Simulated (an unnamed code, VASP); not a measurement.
# SiC in VASP and in the unnamed code

```
Si C
1.0
     3.07600    0.00000    0.00000
    -1.53800    2.66389    0.00000
     0.00000    0.00000    5.04800
Si C
2 2
Direct
  0.29110 0.58220 0.00000
  0.70890 0.41780 0.50000
  0.37165 0.74330 0.38500
  0.62835 0.25670 0.88500
```

Change from the starting cell: mode 4 (262.2 1/cm) frozen in, largest displacement +0.225 Å.

Alike in both runs: task single point; functional LDA; k mesh 12 × 12 × 6; occupations gaussian, width 0.05 eV; no spin polarisation.

|  | VASP | unnamed code |
| --- | --- | --- |
| version | VASP 6.6.1 | unnamed code |
| potentials or method | VASP PAW LDA potentials, release 64 (Si, C) | scalar-relativistic, plane waves, PAW |
| plane-wave cutoff (eV) | 520 | 420 |
| valence electrons in the cell | 16 | 16 |

The unnamed code gave:

* gap on the k mesh at the Fermi level (eV): 1.66
* least direct gap on the mesh (eV): 3.84
* pressure (GPa): -5.0
* traceless stress, the component that is largest in VASP (GPa): 1.49
* rms of the force components (eV/Å): 0.779

Which values does VASP return?

gap on the k mesh at the Fermi level (eV): 1.65; least direct gap on the mesh (eV): 3.83; pressure (GPa): -4.6; traceless stress, the component that is largest in VASP (GPa): 1.50; rms of the force components (eV/Å): 0.780.

LDA's correlation is that of Perdew and Zunger in VASP and of Perdew and Wang (1992) in the unnamed code. Atom by atom the forces differ by 0.001 eV/Å (rms over components).

How long it took:

- unnamed code: 7.6 s of wall time on 2 threads of an Intel Xeon Platinum 8259CL (Skylake/Cascade Lake), started by `dft run input.yaml --threads 2 --pin off --max-ram 5120MiB --backend cpu --events-out ev --progress --plain --runs-dir out`.

Each run was timed once on a shared host, so it is rough. A time includes anything else that the run computed. The unnamed code was a development build. These times show the scale of the cost.
